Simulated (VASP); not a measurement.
# TaTe (Pm-3m) in VASP: a series of runs, part 2 of 2

VASP 6.6.1. The steps go on from the part before.

## 3. Single point, HSE06

This run uses another cell than the first one, of 19.20 Å³/atom.

Input file POSCAR:

```
TaTe
1.0
    3.3738669013      0.0000000000      0.0000000000
    0.0000000000      3.3738669013      0.0000000000
    0.0000000000      0.0000000000      3.3738669013
Ta Te
1 1
Direct
    0.5000000000      0.5000000000      0.5000000000
    0.0000000000      0.0000000000      0.0000000000
```

Input file INCAR.step1:

```
SYSTEM = TaTe
PREC     = Accurate       ! precision mode
ENCUT    = 520            ! plane-wave cutoff, eV
EDIFF    = 1E-5           ! SCF threshold, eV
ISMEAR   = -1             ! smearing method
SIGMA    = 0.05           ! smearing width, eV
LREAL    = .FALSE.        ! projectors in reciprocal space
LASPH    = .TRUE.         ! aspherical terms in the spheres
NELM     = 60             ! most SCF steps
ALGO     = Normal         ! electronic algorithm
ISIF     = 2              ! what is computed and relaxed
LWAVE    = .TRUE.         ! write WAVECAR
LCHARG   = .FALSE.        ! write CHGCAR
GGA      = PE             ! functional
NBANDS   = 16             ! bands
```

Input file INCAR.step2:

```
SYSTEM = TaTe
PREC     = Accurate       ! precision mode
ENCUT    = 520            ! plane-wave cutoff, eV
EDIFF    = 1E-6           ! SCF threshold, eV
ISMEAR   = -1             ! smearing method
SIGMA    = 0.05           ! smearing width, eV
LREAL    = .FALSE.        ! projectors in reciprocal space
LASPH    = .TRUE.         ! aspherical terms in the spheres
NELM     = 60             ! most SCF steps
ALGO     = Normal         ! electronic algorithm
ISIF     = 2              ! what is computed and relaxed
LWAVE    = .FALSE.        ! write WAVECAR
LCHARG   = .FALSE.        ! write CHGCAR
GGA      = PE             ! functional
LHFCALC  = .TRUE.         ! exact exchange
HFSCREEN = 0.2079         ! screening, 1/A
PRECFOCK = Normal       
ISTART   = 1            
NBANDS   = 16             ! bands
```

Input file KPOINTS:

```
regular mesh
0
G
  4 4 4
  0 0 0
```

Potentials or basis: VASP PAW PBE potentials, release 64 (Ta_pv, Te).

Run with:

```
$ cat potpaw_PBE.64/Ta_pv/POTCAR potpaw_PBE.64/Te/POTCAR > POTCAR
$ cp INCAR.step1 INCAR
$ mpirun -np 1 vasp_std > vasp.out
$ cp INCAR.step2 INCAR
$ mpirun -np 1 vasp_std > vasp.out
```

OUTCAR:

```text
SYSTEM = TaTe
   PREC = Accurate
   ENCUT = 520
   EDIFF = 1E-6
   ISMEAR = -1
   LREAL = .FALSE.
   LASPH = .TRUE.
   NELM = 60
   ISIF = 2
   GGA = PE
   LHFCALC = .TRUE.
   HFSCREEN = 0.2079
   PRECFOCK = Normal
   ISTART = 1

 ion  position               nearest neighbor table
   1  0.500  0.500  0.500-   2 2.92   2 2.92   2 2.92   2 2.92   2 2.92   2 2.92   2 2.92   2 2.92

   2  0.000  0.000  0.000-   1 2.92   1 2.92   1 2.92   1 2.92   1 2.92   1 2.92   1 2.92   1 2.92

  LATTYP: Found a simple cubic cell.
[... 373 lines left out ...]

  FORCE on cell =-STRESS in cart. coord.  units (eV):
  Direction    XX          YY          ZZ          XY          YZ          ZX
  --------------------------------------------------------------------------------------
  -------------------------------------------------------------------------------------
  Total        0.1986196      0.1986196      0.1986196      0.0000000      0.0000000     -0.0000000
  in kB        8.2860732      8.2860732      8.2860732      0.0000000      0.0000000     -0.0000000
  external PRESSURE =       8.2860732 kB  Pullay stress =       0.0000000 kB

 VOLUME and BASIS-vectors are now :
 -----------------------------------------------------------------------------
  energy-cutoff  :      520.00
  volume of cell :       38.40
      direct lattice vectors                 reciprocal lattice vectors
     3.373866901  0.000000000  0.000000000     0.296395806  0.000000000  0.000000000
     0.000000000  3.373866901  0.000000000     0.000000000  0.296395806  0.000000000
     0.000000000  0.000000000  3.373866901     0.000000000  0.000000000  0.296395806

 POSITION                                       TOTAL-FORCE (eV/Angst)
 -----------------------------------------------------------------------------------
      1.68693      1.68693      1.68693         0.000000      0.000000      0.000000
      0.00000      0.00000      0.00000         0.000000      0.000000      0.000000
 -----------------------------------------------------------------------------------
    total drift:                               -0.000001     -0.000001     -0.000001

  FREE ENERGIE OF THE ION-ELECTRON SYSTEM (eV)
  ---------------------------------------------------
  free  energy   TOTEN  =       -17.3490464932 eV

  energy  without entropy=      -17.3351424954  energy(sigma->0) =      -17.34209449
```

OUTCAR.step1:

```text
SYSTEM = TaTe
   PREC = Accurate
   ENCUT = 520
   EDIFF = 1E-5
   ISMEAR = -1
   LREAL = .FALSE.
[... 396 lines left out ...]
      1.68693      1.68693      1.68693         0.000000      0.000000      0.000000
      0.00000      0.00000      0.00000         0.000000      0.000000      0.000000
 -----------------------------------------------------------------------------------
    total drift:                                0.000000      0.000000      0.000000

  FREE ENERGIE OF THE ION-ELECTRON SYSTEM (eV)
  ---------------------------------------------------
  free  energy   TOTEN  =       -14.6193973134 eV

  energy  without entropy=      -14.6021527833  energy(sigma->0) =      -14.61077505
```

Run time: 5.3 min. Hardware: 1 thread of AMD EPYC 9R45 (Zen 5), shared host; peak memory 0.23 GiB.

Results:

```
Free energy            : -17.3490 eV
Pressure               : 0.8 GPa
Band gap on the k mesh : zero (an odd number of electrons rules out a gap without spin polarisation)
```

Caveat: the k points lie up to 0.47 Å⁻¹ apart, too coarse for converged energies and pressures of a metal; the PAW data sets were made with another functional, which shifts forces and pressure a little; spin-orbit coupling is left out, which moves the levels of the heavy elements; an odd number of electrons without spin polarisation forces a metal; a magnetic or distorted state may lie lower.

## 4. Single point, HSE06

This run uses another cell than the first one, of 19.60 Å³/atom.

Input file POSCAR:

```
TaTe
1.0
    3.3971356842      0.0000000000      0.0000000000
    0.0000000000      3.3971356842      0.0000000000
    0.0000000000      0.0000000000      3.3971356842
Ta Te
1 1
Direct
    0.5000000000      0.5000000000      0.5000000000
    0.0000000000      0.0000000000      0.0000000000
```

Input file INCAR.step1:

```
PREC = Accurate ; ENCUT = 520
EDIFF = 1E-5 ; ISMEAR = -1
SIGMA = 0.05 ; LREAL = F
LASPH = T ; NELM = 80
ALGO = Normal ; ISIF = 2
LWAVE = T ; LCHARG = F
NBANDS = 16 ; GGA = PE
```

Input file INCAR.step2:

```
PREC = Accurate ; ENCUT = 520
EDIFF = 1E-6 ; ISMEAR = -1
SIGMA = 0.05 ; LREAL = F
LASPH = T ; NELM = 80
ALGO = Normal ; ISIF = 2
LWAVE = F ; LCHARG = F
GGA = PE ; LHFCALC = T
HFSCREEN = 0.2079 ; PRECFOCK = Normal
NBANDS = 16 ; ISTART = 1
```

Input file KPOINTS:

```
Automatic mesh
0
Gamma
  4 4 4
```

Run with:

```
$ cat potpaw_PBE.64/Ta_pv/POTCAR potpaw_PBE.64/Te/POTCAR > POTCAR
$ cp INCAR.step1 INCAR
$ mpirun -np 1 vasp_std > vasp.out
$ cp INCAR.step2 INCAR
$ mpirun -np 1 vasp_std > vasp.out
```

Wall time 5.8 min (1 thread of AMD EPYC 9R45 (Zen 5), shared host); peak memory 0.24 GiB.

It converged, with:

| Item | Value |
| --- | --- |
| Free energy | -17.3453 eV |
| Pressure | -2.3 GPa |
| Band gap on the k mesh | zero (an odd number of electrons rules out a gap without spin polarisation) |

Levels at points of the mesh, in eV from the Fermi level:
| k point | band 4 | band 5 | band 6 | band 7 | band 8 | band 9 | band 10 | band 11 | band 12 | band 13 |
| --- | --- | --- | --- | --- | --- | --- | --- | --- | --- | --- |
| (0.00, 0.00, 0.00) | -17.13 | -3.97 | -3.97 | -2.29 | -2.29 | -2.29 | 1.40 | 1.40 | 1.40 | 2.21 |
| (0.50, 0.00, 0.00) | -14.85 | -10.39 | -3.94 | -3.94 | -3.07 | 1.67 | 2.68 | 4.31 | 5.05 | 5.71 |
| (0.50, 0.50, 0.00) | -14.16 | -7.31 | -7.31 | -4.54 | -0.63 | -0.63 | 0.01 | 1.50 | 3.14 | 3.67 |
| (0.50, 0.50, 0.50) | -11.99 | -8.18 | -8.18 | -8.18 | 1.06 | 1.06 | 1.06 | 3.26 | 3.26 | 4.98 |

Caveat: the k points lie up to 0.46 Å⁻¹ apart, too coarse for converged energies and pressures of a metal; the PAW data sets were made with another functional, which shifts forces and pressure a little; spin-orbit coupling is left out, which moves the levels of the heavy elements; an odd number of electrons without spin polarisation forces a metal; a magnetic or distorted state may lie lower.

## 5. Overview

```csv
cell,gap on the mesh (eV),pressure (GPa)
"a = 3.350 Å, 2 atoms",none,4.4
"a = 3.374 Å, 2 atoms",none,0.8
"a = 3.397 Å, 2 atoms",none,-2.3
```

Alike in all rows: task single point; level HSE06; potentials or basis VASP PAW PBE potentials, release 64 (Ta_pv, Te); no spin polarisation; k mesh 4 × 4 × 4; cutoff (eV) 520; smearing fermi-dirac 0.05 eV.

Caveats: all runs use coarse meshes; the PAW data sets were made with another functional, which shifts forces and pressure a little; spin-orbit coupling is left out, which moves the levels of the heavy elements; an odd number of electrons without spin polarisation forces a metal; a magnetic or distorted state may lie lower.

Total energies depend on the potentials used, so only differences within one code and one set of settings carry meaning.
